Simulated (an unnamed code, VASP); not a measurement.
TaN: VASP beside the unnamed code

The input INCAR:

```
SYSTEM = TaN
ALGO     = Normal         ! electronic algorithm
EDIFF    = 1E-6           ! SCF threshold, eV
ENCUT    = 700            ! plane-wave cutoff, eV
GGA      = PS             ! functional
GGA_COMPAT= .FALSE.      
ISIF     = 2              ! what is computed and relaxed
ISMEAR   = 0              ! smearing method
LASPH    = .TRUE.         ! aspherical terms in the spheres
LCHARG   = .FALSE.        ! write CHGCAR
LREAL    = .FALSE.        ! projectors in reciprocal space
LWAVE    = .FALSE.        ! write WAVECAR
NBANDS   = 36             ! bands
NELM     = 120            ! most SCF steps
PREC     = Accurate       ! precision mode
SIGMA    = 0.1            ! smearing width, eV
```

The input KPOINTS:

```
k-points
0
G
  9 9 10
  0 0 0
```

The input POSCAR:

```
TaN
1.0
    5.1849992558      0.0000000000      0.0000000000
   -2.5924996279      4.4903410741      0.0000000000
    0.0000000000      0.0000000000      2.9080000000
Ta N
3 3
Direct
    0.0000000000      0.0000000000      0.0000000000
    0.3333333333      0.6666666667      0.5154745530
    0.6666666667      0.3333333333      0.5000000000
    0.5000000000      0.0000000000      0.0000000000
    0.5000000000      0.5000000000      0.0000000000
    0.0000000000      0.5000000000      0.0000000000
```

Input for the unnamed code:

```yaml
crystal:
  lattice:
    - [5.1849992558, 0.0, 0.0]
    - [-2.5924996279, 4.4903410741, 0.0]
    - [0.0, 0.0, 2.908]
  atoms:
    - { symbol: Ta, position: [0.0, 0.0, 0.0] }
    - { symbol: Ta, position: [0.3333333333, 0.6666666667, 0.515474553] }
    - { symbol: Ta, position: [0.6666666667, 0.3333333333, 0.5] }
    - { symbol: "N", position: [0.5, 0.0, 0.0] }
    - { symbol: "N", position: [0.5, 0.5, 0.0] }
    - { symbol: "N", position: [0.0, 0.5, 0.0] }
basis:
  ecutwfc: 420
kpoints:
  mp_grid: { grid: [9, 9, 10] }
hamiltonian:
  xc: pbesol
scf:
  occupations: { method: gaussian, width: 0.1 }
output:
  forces: true
  stress: true
  eigenvalues: true
```

Change from the starting cell: one atom moved.

Alike in both runs: task single point; functional PBEsol; k mesh 9 × 9 × 10; occupations gaussian, width 0.1 eV; no spin polarisation.

|  | VASP | unnamed code |
| --- | --- | --- |
| version | VASP 6.6.1 | unnamed code |
| potentials or method | VASP PAW PBE potentials, release 64 (Ta_sv_GW, N) | scalar-relativistic, plane waves, PAW |
| plane-wave cutoff (eV) | 700 | 420 |
| valence electrons in the cell | 54 | 54 |

```tsv
	VASP	unnamed code	unnamed code less VASP
gap on the k mesh at the Fermi level (eV)	none	none	-
pressure (GPa)	1.8	1.7	-0.10
traceless stress, the component that is largest in VASP (GPa)	-0.25	-0.39	-0.133
rms of the force components (eV/Å)	0.269	0.266	-0.0030
```

VASP's potentials were made for PBE, not for PBEsol. Atom by atom the forces differ by 0.003 eV/Å (rms over components). A gap of «none» marks a metal or a gap that the smearing closes.

Neither program's run includes spin-orbit coupling.
